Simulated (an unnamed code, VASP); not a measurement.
**Gd: VASP beside the unnamed code**

Contents of INCAR:

```
  ALGO = Normal
  EDIFF = 1E-6
  ENCUT = 520
  GGA = RE
  ISIF = 2
  ISMEAR = -1
  ISPIN = 2
  LASPH = True
  LCHARG = False
  LMAXMIX = 6
  LORBIT = 11
  LREAL = False
  LWAVE = False
  MAGMOM = 7.393 7.393
  NBANDS = 29
  NELM = 150
  PREC = Accurate
  SIGMA = 0.05
```

File KPOINTS:

```
k-points
0
Gamma
  13 13 7
```

POSCAR

```
Gd
1.0
    3.6919362771      0.0000000000      0.0000000000
   -1.8459681386      3.1973106052      0.0000000000
    0.0000000000      0.0000000000      5.9098185392
Gd
2
Direct
    0.3333333333      0.6666666667      0.2500000000
    0.6666666667      0.3333333333      0.7500000000
```

Input for the unnamed code:

```yaml
crystal:
  lattice:
    - [3.6919362771, 0.0, 0.0]
    - [-1.8459681386, 3.1973106052, 0.0]
    - [0.0, 0.0, 5.9098185392]
  atoms:
    - { symbol: Gd, position: [0.3333333333, 0.6666666667, 0.25], spin: 7.393 }
    - { symbol: Gd, position: [0.6666666667, 0.3333333333, 0.75], spin: 7.393 }
hamiltonian:
  xc: revpbe
  pseudopotentials:
    kind: paw
    paw:
      Gd: "pseudopotentials/Gd.paw"
basis:
  ecutwfc: 420
  fft_grid_basis: typed
kpoints:
  mp_grid: { grid: [13, 13, 7], shift: [0, 0, 0] }
magnetization:
  spin_polarized: true
scf:
  occupations: { method: fermi_dirac, width: 0.05 }
```

Alike in both runs: task single point; functional revPBE; k mesh 13 × 13 × 7; occupations fermi-dirac, width 0.05 eV; collinear spin.

|  | VASP | unnamed code |
| --- | --- | --- |
| version | VASP 6.6.1 | unnamed code |
| potentials or method | VASP PAW PBE potentials, release 64 (Gd) | plane waves (420 eV) with PAW, scalar-relativistic |
| plane-wave cutoff (eV) | 520 | 420 |
| valence electrons in the cell | 36 | 36 |

VASP gave:

* net moment per atom (μB): 7.71
* size of the moment on the site where the two differ most (μB): 7.00

Q: Estimate the unnamed code's values.

A: net moment per atom (μB): 7.70; size of the moment on the site where the two differ most (μB): 7.39.

VASP's potentials were made for PBE, not for revPBE. Site moments also hang on the region over which each program counts them. With one functional, cell and mesh, what is left measures potentials, basis and numerics.

Spin-orbit coupling is off throughout.
